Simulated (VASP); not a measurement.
B4AsN3, 8 atoms in the cell. The structure is cubic, space group P-43m (No. 215). The conventional cell has a = 3.954 Å, b = 3.954 Å, c = 3.954 Å, α = 90.00°, β = 90.00°, γ = 90.00°. N (site symmetry -42m) has 4 B at 1.67 Å within 2.2 Å. Within 2.2 Å of B (site symmetry 3m) lie 3 N at 1.67 Å and 1 As at 1.87 Å. As (site symmetry -43m) has 4 B at 1.87 Å within 2.5 Å. 

```yaml
Program: VASP 6.6.1
Task: single point
Functional: HSE06
Potentials_or_basis: VASP PAW PBE potentials, release 64 (N, B, As)
Cutoff: 520 eV
k_mesh: 4 × 4 × 4
Occupations: gaussian, width 0.01 eV
Spin: no spin polarisation
Dipole_correction: no
Grid_for_exact_exchange_PRECFOCK: Fast
Further_INCAR_settings: ALGO = Normal; EDIFF = 1e-07; NBANDS = 26
Share_of_exact_exchange: 0.25
Screening_parameter: 0.2079 1/Å
```

Potentials or basis: VASP PAW PBE potentials, release 64 (N, B, As).

The run is started by

```bash
$ cat potpaw_PBE.64/N/POTCAR potpaw_PBE.64/B/POTCAR potpaw_PBE.64/As/POTCAR > POTCAR
$ cp INCAR.step1 INCAR
$ mpirun -np 1 vasp_std > vasp.out
$ cp INCAR.step2 INCAR
$ mpirun -np 1 vasp_std > vasp.out
```

Hardware: 1 thread of Intel(R) Xeon(R) Platinum 8259CL CPU @ 2.50GHz (Skylake/Cascade Lake), on a shared host.

**Question.** How long does it take, and how much memory?

**Answer.** It took 12 min on 1 thread of Intel(R) Xeon(R) Platinum 8259CL CPU @ 2.50GHz (Skylake/Cascade Lake) (shared host), peak memory 0.28 GiB. Counts: k points 10.
